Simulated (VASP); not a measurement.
**Si: single point with PBE**

Si:

```
Si
1.0
     0.00000    2.78843    2.78843
     2.78843    0.00000    2.78843
     2.78843    2.78843    0.00000
Si
2
Direct
  0.75000 0.75000 0.75000
  0.50000 0.50000 0.50000
```

```yaml
Program: VASP 6.6.1
Task: single point
Functional: PBE
Potentials_or_basis: VASP PAW PBE potentials, release 64 (Si)
Cutoff: 500 eV
k_mesh: 10 × 10 × 10
Occupations: gaussian, width 0.02 eV
Spin: no spin polarisation
```

The pressure is -4.6 GPa and the band gap on the k mesh is 0.71 eV (least direct gap 2.39 eV).

Levels at points of the mesh, in eV from the valence-band top:
```tsv
k point	band 1	band 2	band 3	band 4	band 5	band 6	band 7	band 8
(0.00, 0.00, 0.00)	-11.43	0.00	0.00	0.00	2.48	2.53	2.53	2.53
(0.50, 0.00, 0.00)	-9.29	-6.61	-1.13	-1.13	1.26	3.37	3.37	7.62
(0.50, 0.50, 0.00)	-7.57	-7.57	-2.64	-2.64	0.86	0.86	9.44	9.44
```

Wall time 14 s on 1 thread of Intel(R) Xeon(R) Processor (Emerald Rapids), on a shared host, peak memory 0.16 GiB.

Caveat: the cell stands under tension. A k mesh can miss the band edges.
